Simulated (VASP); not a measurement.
# TiNi (Pm-3m) in VASP: single point with r2SCAN

Aim: the single point of TiNi with r2SCAN.

Everything below comes from runs of VASP 6.6.1. Logs are shortened: lines on timing, memory, paths and dates and some standing lists are left out, and cuts for length are marked.

## 1. The cell of the first run

Symmetry: Pm-3m, No. 221, cubic system. The conventional cell has a = 3.015 Å, b = 3.015 Å, c = 3.015 Å, α = 90.00°, β = 90.00°, γ = 90.00°. Ti (site symmetry m-3m) has 8 Ni at 2.61 Å and 6 Ti at 3.01 to 3.02 Å within 3.4 Å. Ni (site symmetry m-3m) has 8 Ti at 2.61 Å and 6 Ni at 3.02 Å within 3.4 Å.

## 2. Single point, r2SCAN, collinear spin, ferromagnetic start

POSCAR

```
TiNi
1.0
    3.0150000000      0.0000000000      0.0000000000
    0.0000000000      3.0150000000      0.0000000000
    0.0000000000      0.0000000000      3.0150000000
Ti Ni
1 1
Direct
    0.5000000000      0.5000000000      0.5000000000
    0.0000000000      0.0000000000      0.0000000000
```

INCAR.step1

```
PREC     = Accurate       # precision mode
ENCUT    = 520            # plane-wave cutoff, eV
ISMEAR   = 0              # smearing method
SIGMA    = 0.15           # smearing width, eV
LREAL    = F              # projectors in reciprocal space
LASPH    = T              # aspherical terms in the spheres
NELM     = 150            # most SCF steps
ISPIN    = 2              # spin polarisation
MAGMOM   = 0.51 0.4       # initial moments
LMAXMIX  = 4              # l up to which the mixer works
NBANDS   = 22             # bands
GGA      = PE             # functional
ALGO     = Normal         # electronic algorithm
EDIFF    = 1E-4           # SCF threshold, eV
LWAVE    = T              # write WAVECAR
LCHARG   = F              # write CHGCAR
```

INCAR.step2

```
PREC     = Accurate       # precision mode
ENCUT    = 520            # plane-wave cutoff, eV
EDIFF    = 1E-7           # SCF threshold, eV
ISMEAR   = 0              # smearing method
SIGMA    = 0.15           # smearing width, eV
LREAL    = F              # projectors in reciprocal space
LASPH    = T              # aspherical terms in the spheres
NELM     = 150            # most SCF steps
ALGO     = Normal         # electronic algorithm
ISIF     = 2              # what is computed and relaxed
LWAVE    = F              # write WAVECAR
LCHARG   = T              # write CHGCAR
ISPIN    = 2              # spin polarisation
MAGMOM   = 0.51 0.4       # initial moments
LORBIT   = 11             # projections on sites
LMAXMIX  = 4              # l up to which the mixer works
METAGGA  = R2SCAN         # meta-GGA
LMIXTAU  = T            
LELF     = T              # ELF
LVHAR    = T            
NBANDS   = 22             # bands
ISTART   = 1
```

KPOINTS

```
regular mesh
0
Gamma
  16 16 16
```

Potentials or basis: VASP PAW PBE potentials, release 64 (Ti_sv, Ni).

The run is started by

```bash
> cat potpaw_PBE.64/Ti_sv/POTCAR potpaw_PBE.64/Ni/POTCAR > POTCAR
> cp INCAR.step1 INCAR
> mpirun -np 1 vasp_std > vasp.out
> cp INCAR.step2 INCAR
> mpirun -np 1 vasp_std > vasp.out
```

OUTCAR:

```text
PREC = Accurate
   ENCUT = 520
   EDIFF = 1E-7
   ISMEAR = 0
   LREAL = F
   LASPH = T
   NELM = 150
   ISIF = 2
   ISPIN = 2
   LORBIT = 11
   METAGGA = R2SCAN
   ISTART = 1

 ion  position               nearest neighbor table
   1  0.500  0.500  0.500-   2 2.61   2 2.61   2 2.61   2 2.61   2 2.61   2 2.61   2 2.61   2 2.61

   2  0.000  0.000  0.000-   1 2.61   1 2.61   1 2.61   1 2.61   1 2.61   1 2.61   1 2.61   1 2.61

  LATTYP: Found a simple cubic cell.
 ALAT       =     3.0150000000

  Lattice vectors:

 A1 = (   3.0150000000,   0.0000000000,   0.0000000000)
 A2 = (   0.0000000000,   3.0150000000,   0.0000000000)
 A3 = (   0.0000000000,   0.0000000000,   3.0150000000)

Analysis of symmetry for initial positions (statically):
=====================================================================
 Subroutine PRICEL returns:
 Original cell was already a primitive cell.

 Routine SETGRP: Setting up the symmetry group for a
 simple cubic supercell.

 Subroutine GETGRP returns: Found 48 space group operations
 (whereof 48 operations were pure point group operations)
 out of a pool of 48 trial point group operations.

The static configuration has the point symmetry O_h .

Analysis of symmetry for dynamics (positions and initial velocities):
=====================================================================
 Subroutine PRICEL returns:
 Original cell was already a primitive cell.

 Routine SETGRP: Setting up the symmetry group for a
 simple cubic supercell.

 Subroutine GETGRP returns: Found 48 space group operations
 (whereof 48 operations were pure point group operations)
 out of a pool of 48 trial point group operations.

The dynamic configuration has the point symmetry O_h .

Analysis of structural, dynamic, and magnetic symmetry:
=====================================================================
 Subroutine PRICEL returns:
 Original cell was already a primitive cell.

 Routine SETGRP: Setting up the symmetry group for a
 simple cubic supercell.

 Subroutine GETGRP returns: Found 48 space group operations
 (whereof 48 operations were pure point group operations)
 out of a pool of 48 trial point group operations.

The overall configuration has the point symmetry O_h .

 Subroutine INISYM returns: Found 48 space group operations
 (whereof 48 operations are pure point group operations),
 and found     1 'primitive' translations

----------------------------------------------------------------------------------------

                                     Primitive cell

  volume of cell :      27.4070

  direct lattice vectors                    reciprocal lattice vectors
     3.015000000  0.000000000  0.000000000     0.331674959  0.000000000  0.000000000
     0.000000000  3.015000000  0.000000000     0.000000000  0.331674959  0.000000000
     0.000000000  0.000000000  3.015000000     0.000000000  0.000000000  0.331674959

  length of vectors
     3.015000000  3.015000000  3.015000000     0.331674959  0.331674959  0.331674959

  position of ions in fractional coordinates (direct lattice)
     0.500000000  0.500000000  0.500000000
     0.000000000  0.000000000  0.000000000

  ion indices of the primitive-cell ions
   primitive index   ion index
                 1           1
                 2           2

----------------------------------------------------------------------------------------

 KPOINTS: regular mesh

Automatic generation of k-mesh.
 Grid dimensions read from file:
 generate k-points for:   16   16   16

 Generating k-lattice:

  Cartesian coordinates                     Fractional coordinates (reciprocal lattice)
     0.020729685  0.000000000  0.000000000     0.062500000  0.000000000  0.000000000
     0.000000000  0.020729685  0.000000000     0.000000000  0.062500000  0.000000000
     0.000000000  0.000000000  0.020729685     0.000000000  0.000000000  0.062500000

  Length of vectors
     0.020729685  0.020729685  0.020729685

  Shift w.r.t. Gamma in fractional coordinates (k-lattice)
     0.000000000  0.000000000  0.000000000

 Subroutine IBZKPT returns following result:
 ===========================================

 Found    165 irreducible k-points:

 Following reciprocal coordinates:
            Coordinates               Weight
  0.000000  0.000000  0.000000      1.000000
  0.062500  0.000000  0.000000      6.000000
  0.125000  0.000000  0.000000      6.000000
  0.187500  0.000000  0.000000      6.000000
  0.250000  0.000000  0.000000      6.000000
  0.312500  0.000000  0.000000      6.000000
[... 16 lines left out ...]
  0.437500  0.125000  0.000000     24.000000
  0.500000  0.125000  0.000000     12.000000
 [... further k-points ...]
   k-points           NKPTS =    165   k-points in BZ     NKDIM =    165   number of bands    NBANDS=     22
   number of dos      NEDOS =    301   number of ions     NIONS =      2
   total plane-waves  NPLWV =  13824
   dimension x,y,z NGX =    24 NGY =   24 NGZ =   24
   dimension x,y,z NGXF=    48 NGYF=   48 NGZF=   48
   ions per type =               1   1
   NGX,Y,Z   is equivalent  to a cutoff of  13.23, 13.23, 13.23 a.u.
   NGXF,Y,Z  is equivalent  to a cutoff of  26.47, 26.47, 26.47 a.u.
 SYSTEM =  unknown system
   PREC   = accura    normal or accurate (medium, high low for compatibility)
   ISTART =      1    job   : 0-new  1-cont  2-samecut
   ICHARG =      0    charge: 1-file 2-atom 10-const
   ISPIN  =      2    spin polarized calculation?
   LNONCOLLINEAR =      F non collinear calculations
   LSORBIT =      F    spin-orbit coupling
   LASPH  =      T    aspherical Exc in radial PAW
   ENCUT  =  520.0 eV  38.22 Ry    6.18 a.u.   5.61  5.61  5.61*2*pi/ulx,y,z
   NELM   =    150;   NELMIN=  2; NELMDL=  0     # of ELM steps
   EDIFF  = 0.1E-06   stopping-criterion for ELM
   LREAL  =      F    real-space projection
   EDIFFG = 0.1E-05   stopping-criterion for IOM
   NSW    =      0    number of steps for IOM
   IBRION =     -1    ionic relax: 0-MD 1-quasi-New 2-CG
   NFREE  =      0    steps in history (QN), initial steepest desc. (CG)
   ISIF   =      2    stress and relaxation
   ISYM   =      2    0-nonsym 1-usesym 2-fastsym
   POTIM  = 0.5000    time-step for ionic-motion
   TEBEG  =    0.0;   TEEND  =   0.0 temperature during run
   PSTRESS=    0.0 pullay stress
   NELECT =      22.0000    total number of electrons
   NUPDOWN=      -1.0000    fix difference up-down
   EMIN   =  10.00;   EMAX   =-10.00  energy-range for DOS
   EFERMI =   0.00;   METHOD = LEGACY
   ISMEAR =     0;   SIGMA  =   0.15  broadening in eV -4-tet -1-fermi 0-gaus
   EFERMI_NEDOS =   21; number of points for ismear=-14 and -15
   IALGO  =     38    algorithm
   IMIX   =      4    mixing-type and parameters
     AMIX     =   0.40;   BMIX     =  1.00
     AMIX_MAG =   1.60;   BMIX_MAG =  1.00
  volume/ion in A,a.u.               =      13.70        92.48
  Fermi-wavevector in a.u.,A,eV,Ry     =   1.521464  2.875150 31.495492  2.314853
  Thomas-Fermi vector in A             =   2.630176
   LORBIT       =     11    0 simple, 1 ext, 2 COOP (PROOUT), +10 PAW based schemes
   METAGGA = R2SCAN    functional components
   LHFCALC =     F    Hartree Fock is set to
   AEXX    =    0.0000 exact exchange contribution
   IVDW    =     0    specifies the selected vdW correction
   LEPSILON=     F    determine dielectric tensor
   LRPA    =     F    only Hartree local field effects (RPA)
 spin polarized calculation
 Gauss-broadening in eV      SIGMA  =   0.15
  energy-cutoff  :      520.00
  volume of cell :       27.41
 maximum number of plane-waves:       756
 NGX is ok and might be reduce to    24

 number of electron      21.9999993 magnetization      -0.0000160

 Free energy of the ion-electron system (eV)
  ---------------------------------------------------
  ext. energy  EPLUGINS =         0.00000000
  ---------------------------------------------------
  free energy    TOTEN  =       -25.58118875 eV

  energy without entropy =      -25.55518841  energy(sigma->0) =      -25.56818858

 E-fermi :   9.2665     XC(G=0): -13.3995

 val. band max:        9.2643181350   @ k =   0.4375   0.1250   0.1250
 cond. band min:       9.2705882445   @ k =   0.3125   0.1250   0.0000
 fundamental gap:      0.0062701095
 Fermi energy:         9.2665280059

 spin component 1

 k-point     1 :       0.0000    0.0000    0.0000
  band No.  band energies     occupation
      1     -50.4117      1.00000
      2     -25.4651      1.00000
      3     -25.4651      1.00000
      4     -25.4651      1.00000
      5       1.1019      1.00000
      6       5.3381      1.00000
[... 14 lines left out ...]
     21      28.4194      0.00000
     22      30.9729      0.00000
[... 552 lines left out ...]
  band No.  band energies     occupation
      1     -50.3790      1.00000
      2     -25.7367      1.00000
      3     -25.4813      1.00000
      4     -25.4393      1.00000
      5       4.7877      1.00000
      6       5.3818      1.00000
[... 14 lines left out ...]
     21      26.0817      0.00000
     22      27.8554      0.00000

 [... further k-points ...]

 spin component 2

 k-point     1 :       0.0000    0.0000    0.0000
  band No.  band energies     occupation
      1     -50.4117      1.00000
      2     -25.4651      1.00000
      3     -25.4651      1.00000
      4     -25.4651      1.00000
      5       1.1019      1.00000
      6       5.3381      1.00000
[... 14 lines left out ...]
     21      28.4194      0.00000
     22      30.9729      0.00000
[... 552 lines left out ...]
  band No.  band energies     occupation
      1     -50.3790      1.00000
      2     -25.7367      1.00000
      3     -25.4813      1.00000
      4     -25.4393      1.00000
      5       4.7877      1.00000
      6       5.3818      1.00000
[... 14 lines left out ...]
     21      26.0817      0.00000
     22      27.8554      0.00000

 [... further k-points ...]

------------------------ aborting loop because EDIFF is reached ----------------------------------------

  FORCE on cell =-STRESS in cart. coord.  units (eV):
  Direction    XX          YY          ZZ          XY          YZ          ZX
  --------------------------------------------------------------------------------------
  -------------------------------------------------------------------------------------
  Total       -0.6632480     -0.6632480     -0.6632480      0.0000000      0.0000000      0.0000000
  in kB      -38.7725677    -38.7725677    -38.7725677      0.0000000      0.0000000      0.0000000
  external PRESSURE =     -38.7725677 kB  Pullay stress =       0.0000000 kB

 VOLUME and BASIS-vectors are now :
 -----------------------------------------------------------------------------
  energy-cutoff  :      520.00
  volume of cell :       27.41
      direct lattice vectors                 reciprocal lattice vectors
     3.015000000  0.000000000  0.000000000     0.331674959  0.000000000  0.000000000
     0.000000000  3.015000000  0.000000000     0.000000000  0.331674959  0.000000000
     0.000000000  0.000000000  3.015000000     0.000000000  0.000000000  0.331674959

 POSITION                                       TOTAL-FORCE (eV/Angst)
 -----------------------------------------------------------------------------------
      1.50750      1.50750      1.50750         0.000000      0.000000      0.000000
      0.00000      0.00000      0.00000         0.000000      0.000000      0.000000
 -----------------------------------------------------------------------------------
    total drift:                                0.000000      0.000000     -0.000000

  FREE ENERGIE OF THE ION-ELECTRON SYSTEM (eV)
  ---------------------------------------------------
  free  energy   TOTEN  =       -25.5811887462 eV

  energy  without entropy=      -25.5551884067  energy(sigma->0) =      -25.56818858

 total charge

# of ion       s       p       d       tot
------------------------------------------
    1        2.232   6.167   1.777  10.175
    2        0.587   0.494   8.325   9.406
--------------------------------------------------
tot          2.818   6.662  10.101  19.582

 magnetization (x)

# of ion       s       p       d       tot
------------------------------------------
    1       -0.000  -0.000  -0.000  -0.000
    2        0.000  -0.000  -0.000  -0.000
--------------------------------------------------
tot         -0.000  -0.000  -0.000  -0.000
```

It took 8.7 min on 1 thread of Intel Xeon 8481C, shared host; peak memory 0.28 GiB.

Results:

```
Free energy                                           : -25.5812 eV
Pressure                                              : -3.9 GPa
Band gap on the k mesh                                : zero (filled and empty bands overlap)
Net moment                                            : 0.00 μB per cell
Valence electrons inside the program's atomic spheres : Ti 10.18; Ni 9.41
```

Levels at points of the mesh, in eV from the Fermi level:
Spin up:
```
           k point  band 7  band 8  band 9  band 10  band 11  band 12  band 13  band 14  band 15  band 16
(0.00, 0.00, 0.00)   -3.93   -2.03   -2.03    -2.03     0.50     0.50     2.60     2.60     2.60     8.86
(0.50, 0.00, 0.00)   -2.79   -2.15   -2.15    -1.73    -0.66    -0.65     0.66     0.66     2.26     3.88
(0.50, 0.50, 0.00)   -2.79   -2.79   -1.31    -0.75     0.29     0.29     0.97     2.28     2.28     3.13
(0.50, 0.50, 0.50)   -2.91   -2.23   -2.23    -2.23    -1.28    -1.28     3.21     3.21     6.42     8.05
```
Spin down:
| k point | band 8 | band 9 | band 10 | band 11 | band 12 | band 13 | band 14 | band 15 |
| --- | --- | --- | --- | --- | --- | --- | --- | --- |
| (0.00, 0.00, 0.00) | -2.03 | -2.03 | -2.03 | 0.50 | 0.50 | 2.60 | 2.60 | 2.60 |
| (0.50, 0.00, 0.00) | -2.15 | -2.15 | -1.73 | -0.66 | -0.65 | 0.66 | 0.66 | 2.26 |
| (0.50, 0.50, 0.00) | -2.79 | -1.31 | -0.75 | 0.29 | 0.29 | 0.97 | 2.28 | 2.28 |
| (0.50, 0.50, 0.50) | -2.23 | -2.23 | -2.23 | -1.28 | -1.28 | 3.21 | 3.21 | 6.42 |

Caveat: the cell stands under tension; the moments typed at the start vanished in this run; the PAW data sets were made with another functional, which shifts forces and pressure a little.
